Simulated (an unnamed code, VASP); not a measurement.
# Two plane-wave programs on BN

```
B N
1.0
     0.00000    1.81207    1.81207
     1.81207    0.00000    1.81207
     1.81207    1.81207    0.00000
B N
1 1
Cartesian
  0.0000 0.0000 0.0000
  0.9060 0.9060 0.9060
```

Alike in both runs: functional PBE; k mesh 12 × 12 × 12; occupations gaussian, width 0.02 eV; no spin polarisation.

The unnamed code relaxed the structure, and its values are those at the end. VASP's run is a single point on that final structure, the one shown.

|  | VASP | unnamed code |
| --- | --- | --- |
| version | VASP 6.6.1 | unnamed code |
| potentials or method | VASP PAW PBE potentials, release 64 (B, N) | scalar-relativistic, plane waves, PAW |
| plane-wave cutoff (eV) | 600 | 600 |
| valence electrons in the cell | 8 | 8 |

|  | VASP | unnamed code | unnamed code less VASP |
| --- | --- | --- | --- |
| gap on the k mesh at the Fermi level (eV) | 4.45 | 4.46 | +0.006 |
| least direct gap on the mesh (eV) | 8.78 | 8.79 | +0.005 |
| pressure (GPa) | 0.1 | 0.0 | -0.13 |

The functional is the same, so the differences come from potentials, cutoffs and numerics.

How long it took:

- unnamed code: 2.7 s of wall time on 4 threads of an Arm Neoverse V1, started by `dft run input.yaml --threads 4 --pin off --max-ram 12288MiB --backend cpu --events-out ev --progress --plain --runs-dir out`.

Each time is that of a single run on a shared host, so it is rough. The unnamed code's time covers its whole relaxation, of 5 steps. The unnamed code was a development build.
